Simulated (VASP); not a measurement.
Zn2S, 6 atoms in the cell. Symmetry: P4_2/mmc, No. 131, tetragonal system. Conventional cell: a = 4.650 Å, b = 4.650 Å, c = 6.039 Å, α = 90.00°, β = 90.00°, γ = 90.00°. Within 3.0 Å of Zn (site symmetry m2m) lie 2 Zn at 2.25 to 2.40 Å and 2 S at 2.62 Å. S (site symmetry mmm) has 8 Zn at 2.62 to 3.22 Å within 3.5 Å. The cell was generated, and may not be a known phase.

```yaml
Program: VASP 6.6.1
Task: single point
Functional: PBE
Potentials_or_basis: VASP PAW PBE potentials, release 64 (Zn, S)
Cutoff: 500 eV
k_mesh: 4 × 4 × 3
Occupations: gaussian, width 0.2 eV
Spin: no spin polarisation
Dipole_correction: no
Further_INCAR_settings: ALGO = Normal; EDIFF = 1e-06; NBANDS = 39
```

Potentials or basis: VASP PAW PBE potentials, release 64 (Zn, S).

Run with:

```sh
$ cat potpaw_PBE.64/Zn/POTCAR potpaw_PBE.64/S/POTCAR > POTCAR
$ mpirun -np 1 vasp_std > vasp.out
```

Hardware: 1 thread of Intel Xeon 8259CL (shared host).

Q: Estimate the wall time of this run.

A: It took 48 s on 1 thread of Intel Xeon 8259CL, on a shared host, peak memory 0.25 GiB. Counts: scf iterations 14, k points 12.
